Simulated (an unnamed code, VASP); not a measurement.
# One calculation of Se, two programs

```
CELL_PARAMETERS angstrom
4.86816 0.00000 0.00000
0.00000 7.90933 0.00000
0.00000 0.00000 2.74020
ATOMIC_POSITIONS crystal
Se 0.67408 0.40105 0.26384
Se 0.82592 0.90105 0.73616
Se 0.32592 0.59895 0.26384
Se 0.17408 0.09895 0.73616
```

Alike in both runs: task single point; functional PBE; k mesh 10 × 6 × 16; occupations gaussian, width 0.01 eV; no spin polarisation.

|  | VASP | unnamed code |
| --- | --- | --- |
| version | VASP 6.6.1 | unnamed code |
| potentials or method | VASP PAW PBE potentials, release 64 (Se) | scalar-relativistic, plane waves, PAW |
| plane-wave cutoff (eV) | 520 | 420 |
| valence electrons in the cell | 24 | 64 |

```tsv
	VASP	unnamed code	unnamed code less VASP
gap on the k mesh at the Fermi level (eV)	none	none	-
pressure (GPa)	1.8	1.6	-0.11
traceless stress, the component that is largest in VASP (GPa)	-2.44	-2.37	+0.073
rms of the force components (eV/Å)	0.401	0.377	-0.0233
```

Atom by atom the forces differ by 0.023 eV/Å (rms over components). A gap of «none» marks a metal or a gap that the smearing closes. VASP's potentials hold 24 valence electrons a cell and the unnamed code's 64, so a difference there can come from the potentials and not from the codes.
